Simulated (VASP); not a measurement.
# Hf2Si2Sb2Te4Se (an interface model) in VASP: a series of runs

The runs below take Hf2Si2Sb2Te4Se (an interface model) through single point, with PBE.

Program: VASP 6.6.1. These are calculated values, not measurements. Logs are shortened: lines on timing, memory, paths and dates and some standing lists are left out, and cuts for length are marked.

### Step 1. The cell of the first run

The cell holds layers of an interface, 11 atoms: a = 10.083 Å, b = 3.960 Å, c = 7.833 Å, α = 89.76°, β = 89.91°, γ = 98.35°.

### Step 2. Single point, PBE

INCAR

```
  PREC = Accurate
  ENCUT = 400
  EDIFF = 1E-6
  ISMEAR = 1
  SIGMA = 0.15
  LREAL = False
  LASPH = True
  NELM = 120
  ALGO = Normal
  ISIF = 2
  LWAVE = False
  LCHARG = True
  GGA = PE
  LELF = True
  LVHAR = True
  NBANDS = 45
  GGA_COMPAT = False
```

KPOINTS

```
Automatic mesh
0
Gamma
  2 4 2
```

POSCAR

```
Hf2Si2Sb2Te4Se
1.0
   10.0811290000     -0.1862690000      0.0080010000
   -0.5029340000      3.9283740000      0.0083340000
    0.0062330000      0.0173960000      7.8332210000
Sb Te Se Hf Si
2 4 1 2 2
Direct
    0.8999980570      0.9187666050      0.2689638291
    0.5078174408      0.2548754988      0.3337758274
    0.0528247124      0.5730399393      0.4268456915
    0.3902419932      0.7243159337      0.1516500332
    0.6662500336      0.4868262239      0.6550498350
    0.3689979258      0.0754543046      0.8514110366
    0.7305209409      0.3479520019      0.0555189583
    0.2236147086      0.4281933945      0.6547878957
    0.8051826466      0.9394126773      0.9010824115
    0.0209296862      0.5172368512      0.9045615960
    0.0173998180      1.0057017852      0.6555128810
```

Potentials or basis: VASP PAW PBE potentials, release 64 (Sb, Te, Se, Hf_pv, Si).

Command:

```bash
$ cat potpaw_PBE.64/Sb/POTCAR potpaw_PBE.64/Te/POTCAR potpaw_PBE.64/Se/POTCAR potpaw_PBE.64/Hf_pv/POTCAR potpaw_PBE.64/Si/POTCAR > POTCAR
$ mpirun -np 1 vasp_std > vasp.out
```

OUTCAR:

```text
PREC = Accurate
   ENCUT = 400
   EDIFF = 1E-6
   ISMEAR = 1
   LREAL = False
   LASPH = True
   NELM = 120
   ISIF = 2
   GGA = PE

 ion  position               nearest neighbor table
   1  0.900  0.919  0.269-   3 2.53   9 3.04   7 3.07   3 3.08   7 3.12  11 3.25
   2  0.508  0.255  0.334-   4 2.68   4 2.74   5 3.06   7 3.11
   3  0.053  0.573  0.427-   1 2.53  11 2.54   8 2.60  11 2.85   1 3.08
   4  0.390  0.724  0.152-   2 2.68   2 2.74   6 2.75   6 3.47
   5  0.666  0.487  0.655-   9 2.86   2 3.06   9 3.35   6 3.54
   6  0.369  0.075  0.851-   8 2.66   4 2.75   8 3.17   4 3.47   5 3.54
   7  0.731  0.348  0.056-   9 2.24   9 2.64   1 3.07   2 3.11   1 3.12
   8  0.224  0.428  0.655-  11 2.47   3 2.60   6 2.66  10 2.89   6 3.17  11 3.31
   9  0.805  0.939  0.901-   7 2.24   7 2.64  11 2.86   5 2.86  10 2.92  10 2.93   1 3.04   5 3.35

  10  0.021  0.517  0.905-  11 2.75  11 2.81   8 2.89   9 2.92   9 2.93
  11  0.017  0.006  0.656-   8 2.47   3 2.54  10 2.75  10 2.81   3 2.85   9 2.86   1 3.25   8 3.31

  LATTYP: Found a triclinic cell.
 ALAT       =     3.9604462309
 B/A-ratio  =     2.5964902426
 C/A-ratio  =     1.9778687399
 COS(alpha) =     0.0031378053
 COS(beta)  =     0.0042060631
 COS(gamma) =     0.2426767129

  Lattice vectors:

 A1 = (   0.5029340000,  -3.9283740000,  -0.0083340000)
 A2 = (  -9.5781950000,  -3.7421050000,  -0.0163350000)
 A3 = (  -0.0062330000,  -0.0173960000,  -7.8332210000)

Analysis of symmetry for initial positions (statically):
=====================================================================
 Subroutine PRICEL returns:
 Original cell was already a primitive cell.

 Routine SETGRP: Setting up the symmetry group for a
 triclinic supercell.

 Subroutine GETGRP returns: Found  1 space group operations
 (whereof  1 operations were pure point group operations)
 out of a pool of  2 trial point group operations.

The static configuration has the point symmetry C_1 .

Analysis of symmetry for dynamics (positions and initial velocities):
=====================================================================
 Subroutine PRICEL returns:
 Original cell was already a primitive cell.

 Routine SETGRP: Setting up the symmetry group for a
 triclinic supercell.

 Subroutine GETGRP returns: Found  1 space group operations
 (whereof  1 operations were pure point group operations)
 out of a pool of  2 trial point group operations.

The dynamic configuration has the point symmetry C_1 .

 Subroutine INISYM returns: Found  1 space group operations
 (whereof  1 operations are pure point group operations),
 and found     1 'primitive' translations

----------------------------------------------------------------------------------------

                                     Primitive cell

  volume of cell :     309.4791

  direct lattice vectors                    reciprocal lattice vectors
    10.081129000 -0.186269000  0.008001000     0.099430535  0.012729921 -0.000107389
    -0.502934000  3.928374000  0.008334000     0.004715101  0.255163113 -0.000570418
     0.006233000  0.017396000  7.833221000    -0.000106577 -0.000284478  0.127662122

  length of vectors
    10.082852874  3.960446231  7.833242796     0.100242175  0.255207311  0.127662483

  position of ions in fractional coordinates (direct lattice)
     0.899998057  0.918766605  0.268963829
     0.507817441  0.254875499  0.333775827
     0.052824712  0.573039939  0.426845691
     0.390241993  0.724315934  0.151650033
     0.666250034  0.486826224  0.655049835
     0.368997926  0.075454305  0.851411037
     0.730520941  0.347952002  0.055518958
     0.223614709  0.428193394  0.654787896
     0.805182647  0.939412677  0.901082411
     0.020929686  0.517236851  0.904561596
     0.017399818  0.005701785  0.655512881

  ion indices of the primitive-cell ions
   primitive index   ion index
                 1           1
                 2           2
                 3           3
                 4           4
                 5           5
                 6           6
                 7           7
                 8           8
                 9           9
                10          10
                11          11

----------------------------------------------------------------------------------------

 KPOINTS: Automatic mesh

Automatic generation of k-mesh.
 Grid dimensions read from file:
 generate k-points for:    2    4    2

 Generating k-lattice:

  Cartesian coordinates                     Fractional coordinates (reciprocal lattice)
     0.049715267  0.006364961 -0.000053694     0.500000000 -0.000000000  0.000000000
     0.001178775  0.063790778 -0.000142604    -0.000000000  0.250000000 -0.000000000
    -0.000053288 -0.000142239  0.063831061    -0.000000000 -0.000000000  0.500000000

  Length of vectors
     0.050121088  0.063801828  0.063831242

  Shift w.r.t. Gamma in fractional coordinates (k-lattice)
     0.000000000  0.000000000  0.000000000

 Subroutine IBZKPT returns following result:
 ===========================================

 Found     12 irreducible k-points:

 Following reciprocal coordinates:
            Coordinates               Weight
  0.000000  0.000000  0.000000      1.000000
  0.500000 -0.000000  0.000000      1.000000
 -0.000000  0.250000  0.000000      2.000000
  0.500000  0.250000  0.000000      2.000000
 -0.000000  0.500000  0.000000      1.000000
  0.500000  0.500000  0.000000      1.000000
  0.000000  0.000000  0.500000      1.000000
  0.500000 -0.000000  0.500000      1.000000
 -0.000000  0.250000  0.500000      2.000000
  0.500000  0.250000  0.500000      2.000000
 -0.000000  0.500000  0.500000      1.000000
  0.500000  0.500000  0.500000      1.000000
   k-points           NKPTS =     12   k-points in BZ     NKDIM =     12   number of bands    NBANDS=     45
   number of dos      NEDOS =    301   number of ions     NIONS =     11
   total plane-waves  NPLWV = 105840
   dimension x,y,z NGX =    70 NGY =   28 NGZ =   54
   dimension x,y,z NGXF=   140 NGYF=   56 NGZF=  108
   ions per type =               2   4   1   2   2
   NGX,Y,Z   is equivalent  to a cutoff of  11.54, 11.75, 11.46 a.u.
   NGXF,Y,Z  is equivalent  to a cutoff of  23.08, 23.51, 22.92 a.u.
 SYSTEM =  unknown system
   PREC   = accura    normal or accurate (medium, high low for compatibility)
   ISTART =      0    job   : 0-new  1-cont  2-samecut
   ICHARG =      2    charge: 1-file 2-atom 10-const
   ISPIN  =      1    spin polarized calculation?
   LNONCOLLINEAR =      F non collinear calculations
   LSORBIT =      F    spin-orbit coupling
   LASPH  =      T    aspherical Exc in radial PAW
   ENCUT  =  400.0 eV  29.40 Ry    5.42 a.u.  16.44  6.46 12.77*2*pi/ulx,y,z
   NELM   =    120;   NELMIN=  2; NELMDL= -5     # of ELM steps
   EDIFF  = 0.1E-05   stopping-criterion for ELM
   LREAL  =      F    real-space projection
   EDIFFG = 0.1E-04   stopping-criterion for IOM
   NSW    =      0    number of steps for IOM
   IBRION =     -1    ionic relax: 0-MD 1-quasi-New 2-CG
   NFREE  =      0    steps in history (QN), initial steepest desc. (CG)
   ISIF   =      2    stress and relaxation
   ISYM   =      2    0-nonsym 1-usesym 2-fastsym
   POTIM  = 0.5000    time-step for ionic-motion
   TEBEG  =    0.0;   TEEND  =   0.0 temperature during run
   PSTRESS=    0.0 pullay stress
   NELECT =      68.0000    total number of electrons
   NUPDOWN=      -1.0000    fix difference up-down
   EMIN   =  10.00;   EMAX   =-10.00  energy-range for DOS
   EFERMI =   0.00;   METHOD = LEGACY
   ISMEAR =     1;   SIGMA  =   0.15  broadening in eV -4-tet -1-fermi 0-gaus
   EFERMI_NEDOS =   21; number of points for ismear=-14 and -15
   IALGO  =     38    algorithm
   IMIX   =      4    mixing-type and parameters
     AMIX     =   0.40;   BMIX     =  1.00
     AMIX_MAG =   1.60;   BMIX_MAG =  1.00
  volume/ion in A,a.u.               =      28.13       189.86
  Fermi-wavevector in a.u.,A,eV,Ry     =   0.987872  1.866807 13.277804  0.975891
  Thomas-Fermi vector in A             =   2.119358
   LORBIT       =      0    0 simple, 1 ext, 2 COOP (PROOUT), +10 PAW based schemes
   GGA     = PE    functional components
   LHFCALC =     F    Hartree Fock is set to
   AEXX    =    0.0000 exact exchange contribution
   IVDW    =     0    specifies the selected vdW correction
   LEPSILON=     F    determine dielectric tensor
   LRPA    =     F    only Hartree local field effects (RPA)
 non-spin polarized calculation
 Methfessel and Paxton  Order N= 1 SIGMA  =   0.15
  energy-cutoff  :      400.00
  volume of cell :      309.48
 maximum number of plane-waves:      5650
 NGX is ok and might be reduce to    70
   NGX = 33   NGY = 13   NGZ = 25

 number of electron      67.9999995 magnetization

 Free energy of the ion-electron system (eV)
  ---------------------------------------------------
  ext. energy  EPLUGINS =         0.00000000
  ---------------------------------------------------
  free energy    TOTEN  =       -50.74649833 eV

  energy without entropy =      -50.73145720  energy(sigma->0) =      -50.74148462

 E-fermi :   5.6608     XC(G=0):  -9.4228

 val. band max:        5.6331022007   @ k =   0.0000   0.0000   0.0000
 cond. band min:       5.6751892859   @ k =   0.5000   0.2500   0.5000
 fundamental gap:      0.0420870851
 Fermi energy:         5.6607792196

 k-point     1 :       0.0000    0.0000    0.0000
  band No.  band energies     occupation
      1     -25.6242      2.00000
      2     -25.5106      2.00000
      3     -25.4650      2.00000
      4     -25.3631      2.00000
      5     -25.2332      2.00000
      6     -25.1420      2.00000
[... 37 lines left out ...]
     44       8.0774     -0.00000
     45       8.4400     -0.00000

 k-point     2 :       0.5000   -0.0000    0.0000
  band No.  band energies     occupation
      1     -25.6242      2.00000
      2     -25.5106      2.00000
      3     -25.4650      2.00000
      4     -25.3631      2.00000
      5     -25.2332      2.00000
      6     -25.1420      2.00000
[... 37 lines left out ...]
     44       8.1380     -0.00000
     45       8.3698     -0.00000

 k-point     3 :      -0.0000    0.2500    0.0000
  band No.  band energies     occupation
      1     -25.6266      2.00000
      2     -25.5184      2.00000
      3     -25.4718      2.00000
      4     -25.3860      2.00000
      5     -25.2410      2.00000
      6     -25.1431      2.00000
[... 37 lines left out ...]
     44       8.5336     -0.00000
     45       8.7011      0.00000

 k-point     4 :       0.5000    0.2500    0.0000
  band No.  band energies     occupation
      1     -25.6266      2.00000
      2     -25.5184      2.00000
      3     -25.4718      2.00000
      4     -25.3860      2.00000
      5     -25.2410      2.00000
      6     -25.1431      2.00000
[... 325 lines left out ...]
     44       8.6483     -0.00000
     45       8.7321      0.00000

 k-point    11 :      -0.0000    0.5000    0.5000
  band No.  band energies     occupation
      1     -25.6312      2.00000
      2     -25.5277      2.00000
      3     -25.4748      2.00000
      4     -25.4139      2.00000
      5     -25.2449      2.00000
      6     -25.1425      2.00000
[... 37 lines left out ...]
     44       8.5297     -0.00000
     45       8.6706      0.00000

 k-point    12 :       0.5000    0.5000    0.5000
  band No.  band energies     occupation
      1     -25.6312      2.00000
      2     -25.5277      2.00000
      3     -25.4748      2.00000
      4     -25.4139      2.00000
      5     -25.2449      2.00000
      6     -25.1425      2.00000
[... 37 lines left out ...]
     44       8.4489     -0.00000
     45       8.7319      0.00000

------------------------ aborting loop because EDIFF is reached ----------------------------------------

  FORCE on cell =-STRESS in cart. coord.  units (eV):
  Direction    XX          YY          ZZ          XY          YZ          ZX
  --------------------------------------------------------------------------------------
  -------------------------------------------------------------------------------------
  Total       13.1987253     17.3255969     20.5167617     -5.6617727     -0.3452383      9.2269783
  in kB       68.3299632     89.6948282    106.2155278    -29.3110669     -1.7873030     47.7681799
  external PRESSURE =      88.0801064 kB  Pullay stress =       0.0000000 kB

 VOLUME and BASIS-vectors are now :
 -----------------------------------------------------------------------------
  energy-cutoff  :      400.00
  volume of cell :      309.48
      direct lattice vectors                 reciprocal lattice vectors
    10.081129000 -0.186269000  0.008001000     0.099430535  0.012729921 -0.000107389
    -0.502934000  3.928374000  0.008334000     0.004715101  0.255163113 -0.000570418
     0.006233000  0.017396000  7.833221000    -0.000106577 -0.000284478  0.127662122

 POSITION                                       TOTAL-FORCE (eV/Angst)
 -----------------------------------------------------------------------------------
      8.61259      3.44630      2.12171        -2.254880      1.965678     -1.520878
      4.99327      0.91246      2.62073         1.002045      0.302146      1.683283
      0.24699      2.24870      3.34877         1.185847     -1.958936     -1.671320
      3.57074      2.77533      1.19707        -1.241045     -1.425009      0.327639
      6.47579      1.79973      5.14054         0.537486     -0.008171      0.446978
      3.68727      0.24249      6.67287         0.288845     -0.415343     -1.915268
      7.18982      1.23178      0.44364        -3.328000      3.781082      3.655417
      2.04302      1.65184      5.13446         1.768835      2.341466      1.831527
      7.65030      3.55606      7.07265         3.133392     -3.600073     -4.415535
     -0.04350      2.04374      7.09011         0.351631     -0.023921     -1.120469
      0.17663      0.03056      5.13496        -1.444154     -0.958920      2.698628
 -----------------------------------------------------------------------------------
    total drift:                               -0.000042     -0.000602      0.000518

  FREE ENERGIE OF THE ION-ELECTRON SYSTEM (eV)
  ---------------------------------------------------
  free  energy   TOTEN  =       -50.7464983263 eV

  energy  without entropy=      -50.7314571987  energy(sigma->0) =      -50.74148462
```

Run time: 3.2 min. Hardware: 1 thread of Intel Xeon 8481C, shared host; peak memory 0.39 GiB.

Results:

```
Free energy            : -50.7465 eV
Pressure               : 8.8 GPa
Largest force          : 6.502 eV/Å
Band gap on the k mesh : zero (bands 34 and 35 overlap by 0.56 eV)
```

Forces in eV/Å, atoms in the order of the input:
```
Sb  -2.255  1.966 -1.521
Sb   1.002  0.302  1.683
Te   1.186 -1.959 -1.671
Te  -1.241 -1.425  0.328
Te   0.537 -0.008  0.447
Te   0.289 -0.415 -1.915
Se  -3.328  3.781  3.655
Hf   1.769  2.341  1.832
Hf   3.133 -3.600 -4.416
Si   0.352 -0.024 -1.120
Si  -1.444 -0.959  2.699
```

Levels at points of the mesh, in eV from the Fermi level:
```csv
k point,band 30,band 31,band 32,band 33,band 34,band 35,band 36,band 37,band 38,band 39
"(0.00, 0.00, 0.00)",-0.83,-0.51,-0.29,-0.21,-0.03,0.12,0.33,0.71,0.97,1.47
"(0.50, 0.00, 0.00)",-0.78,-0.71,-0.32,-0.20,0.02,0.17,0.44,0.71,1.06,1.21
"(0.00, 0.50, 0.00)",-1.37,-1.21,-0.53,-0.34,-0.13,-0.07,0.25,0.87,1.17,1.67
"(0.50, 0.50, 0.00)",-1.56,-0.85,-0.60,-0.36,-0.04,0.05,0.40,0.70,0.99,1.55
"(0.00, 0.00, 0.50)",-0.94,-0.61,-0.31,-0.04,0.05,0.38,0.64,0.96,1.17,1.38
"(0.50, 0.00, 0.50)",-1.10,-0.68,-0.38,-0.16,0.22,0.71,0.73,0.77,1.35,1.47
"(0.00, 0.50, 0.50)",-1.23,-1.09,-1.00,-0.83,-0.72,-0.35,-0.06,0.62,1.45,1.54
"(0.50, 0.50, 0.50)",-1.35,-1.29,-0.93,-0.56,-0.49,-0.09,0.02,0.54,1.06,1.50
```

Caveat: the k points lie up to 0.40 Å⁻¹ apart, too coarse for converged energies and pressures of a metal; spin-orbit coupling is left out, which moves the levels of the heavy elements.

(Continued in part 2 of 2.)

The gap in the log of VASP goes by the Fermi energy; the results here count the filled bands.